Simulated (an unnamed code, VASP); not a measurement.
**C in VASP and in the unnamed code**

```xyz
12
Lattice="2.6964 -0.0006 2.6901 -2.4469 -4.4738 -0.2368 4.4036 -0.0066 -4.4473" Properties=species:S:1:pos:R:3 pbc="T T T"
C     3.3968   -2.3751   -3.6284
C     1.1404   -2.2353   -1.4564
C     4.9889    0.1280    0.1788
C     2.7342   -0.0057    2.3465
C     1.6971   -3.4988   -0.9245
C    -0.1117   -3.0714    1.7330
C     5.1664   -1.1255   -0.7503
C     2.9066   -1.1213    1.4147
C     6.1847   -1.1069   -1.8277
C     4.0994   -1.1383    0.2792
C     0.7635   -3.6431   -1.8568
C    -1.8747   -3.2153   -0.0249
```

Change from the starting cell: cell x2, atoms moved at random (sigma 0.15 Å) and cell strained at random (1.5 %), then relaxed without symmetry.

Alike in both runs: functional PBE; k mesh 4 × 4 × 2; occupations gaussian, width 0.1 eV; no spin polarisation.

The unnamed code relaxed the structure, and its values are those at the end. VASP's run is a single point on that final structure, the one shown.

```csv
,VASP,unnamed code
version,VASP 6.6.1,unnamed code
potentials or method,"VASP PAW PBE potentials, release 64 (C_h)","scalar-relativistic, plane waves, PAW"
plane-wave cutoff (eV),1300,420
valence electrons in the cell,48,48
```

VASP gave:

| Property | Result |
| --- | --- |
| gap on the k mesh at the Fermi level (eV) | 0.76 |
| least direct gap on the mesh (eV) | 1.93 |
| pressure (GPa) | -0.2 |
| rms of the force components (eV/Å) | 0.010 |

Question: Which values does the unnamed code return?

Answer: gap on the k mesh at the Fermi level (eV): 0.76; least direct gap on the mesh (eV): 1.93; pressure (GPa): 0.0; rms of the force components (eV/Å): 0.009.

With one functional, cell and mesh, what is left measures potentials, basis and numerics.

The k mesh is coarse, so the values compare programs but aren't converged.

Time and hardware:

|  | VASP | unnamed code |
| --- | --- | --- |
| wall time | not given | 123 s |
| run on | 1 core | 1 thread |
| processor | AMD EPYC 7R13 (Zen 3) | Arm Neoverse V2 |
| launch command | `mpirun -np 1 vasp_std > vasp.out` | `dft run input.yaml --threads 1 --pin off --max-ram 2560MiB --backend cpu --events-out ev --progress --plain --runs-dir out` |

Each time is that of a single run on a host shared with other jobs, which can slow it. The unnamed code's time covers its whole relaxation, of 22 steps. The unnamed code was a development build.
